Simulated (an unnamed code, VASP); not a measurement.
**Two plane-wave programs on Zr**

```xyz
2
Lattice="0.0000 2.9861 2.9861 2.9861 0.0000 2.9861 2.9861 2.9861 0.0000" Properties=species:S:1:pos:R:3 pbc="T T T"
Zr    0.7465    0.7465    0.7465
Zr    5.2258    5.2258    5.2258
```

Alike in both runs: task single point; functional LDA; k mesh 10 × 10 × 10; occupations fermi-dirac, width 0.1 eV; no spin polarisation.

|  | VASP | unnamed code |
| --- | --- | --- |
| version | VASP 6.6.1 | unnamed code |
| potentials or method | VASP PAW LDA potentials, release 64 (Zr_sv), cutoff 520 eV | plane waves (420 eV) with PAW, scalar-relativistic |
| valence electrons in the cell | 24 | 24 |

|  | VASP | unnamed code | unnamed code less VASP |
| --- | --- | --- | --- |
| pressure (GPa) | 1.9 | 1.8 | -0.10 |

LDA's correlation is that of Perdew and Zunger in VASP and of Perdew and Wang (1992) in the unnamed code.
